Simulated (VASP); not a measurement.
Here is a VASP 6.6.1 calculation.

The input POSCAR:

```
Ti
1.0
   -1.6410000000      1.6410000000      1.6656150000
    1.6410000000     -1.6410000000      1.6656150000
    1.6410000000      1.6410000000     -1.6656150000
Ti
1
Direct
    0.0000000000      0.0000000000      0.0000000000
```

INCAR.step1

```
SYSTEM = Ti
PREC = Accurate
ENCUT = 520
ISMEAR = 0
SIGMA = 0.15
LREAL = .False.
LASPH = .True.
NELM = 80
NBANDS = 12
GGA = PE
ALGO = Normal
EDIFF = 1E-4
LWAVE = .True.
LCHARG = .False.
```

File INCAR.step2:

```
SYSTEM = Ti
PREC = Accurate
ENCUT = 520
EDIFF = 1E-6
ISMEAR = 0
SIGMA = 0.15
LREAL = .False.
LASPH = .True.
NELM = 80
ALGO = Normal
ISIF = 2
LWAVE = .False.
LCHARG = .False.
METAGGA = R2SCAN
LMIXTAU = .True.
NBANDS = 12
ISTART = 1
```

File KPOINTS:

```
regular mesh
0
Gamma
  20 20 20
  0 0 0
```

Potentials or basis: VASP PAW PBE potentials, release 64 (Ti_sv).

Launch:

```sh
$ cat potpaw_PBE.64/Ti_sv/POTCAR > POTCAR
$ cp INCAR.step1 INCAR
$ mpirun -np 1 vasp_std > vasp.out
$ cp INCAR.step2 INCAR
$ mpirun -np 1 vasp_std > vasp.out
```

(1) Predict the band gap on the k mesh.

(2) Estimate the pressure.

## Answers

(1) zero (bands 6 and 7 overlap by 1.76 eV).

(2) -4.0 GPa.

Caveat: the cell differs from its parent crystal (strain +0.000 along x and y, +0.015 along z); the cell stands under tension; the PAW data sets were made with another functional, which shifts forces and pressure a little.

Time and hardware: the r2SCAN single point behind this took 12 min (wall time) on one MPI rank of AMD EPYC 7R43 (Zen 3). The host was shared, so the time is rough.
